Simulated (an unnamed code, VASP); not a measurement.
## One calculation of AsPdPtS2, two programs

```
Pt Pd As S
1.0
     3.79663    0.00000    0.00000
     1.89831   -8.02386    0.00000
     0.00000    0.00000   -5.91530
Pt Pd As S
2 2 2 4
Direct
  0.23300 0.64000 0.75000
  0.87300 0.36000 0.25000
  0.50600 0.09200 0.75100
  0.59800 0.90800 0.25100
  0.28200 0.54000 0.13300
  0.82200 0.46000 0.63300
  0.46600 0.16800 0.35000
  0.63400 0.83200 0.85000
  0.16600 0.76800 0.35000
  0.93400 0.23200 0.85000
```

Alike in both runs: task single point; functional r2SCAN; k mesh 5 × 5 × 3; no spin polarisation.

|  | VASP | unnamed code |
| --- | --- | --- |
| version | VASP 6.6.1 | unnamed code |
| potentials or method | VASP PAW PBE potentials, release 64 (Pt, Pd, As, S), cutoff 520 eV | PAW plane waves |
| occupations | fermi-dirac, width 0.1 eV | fermi-dirac |
| valence electrons in the cell | 74 | 126 |

```tsv
	VASP	unnamed code	unnamed code less VASP
gap on the k mesh at the Fermi level (eV)	none	none	-
pressure (GPa)	4.2	4.2	+0.05
traceless stress, the component that is largest in VASP (GPa)	4.39	4.39	+0.005
rms of the force components (eV/Å)	0.781	0.784	+0.0023
```

VASP's potentials were made for PBE, not for r2SCAN. Atom by atom the forces differ by 0.005 eV/Å (rms over components). A gap of «none» marks a metal or a gap that the smearing closes. VASP's potentials hold 74 valence electrons a cell and the unnamed code's 126, so a difference there can come from the potentials and not from the codes.

Spin-orbit coupling is off throughout.
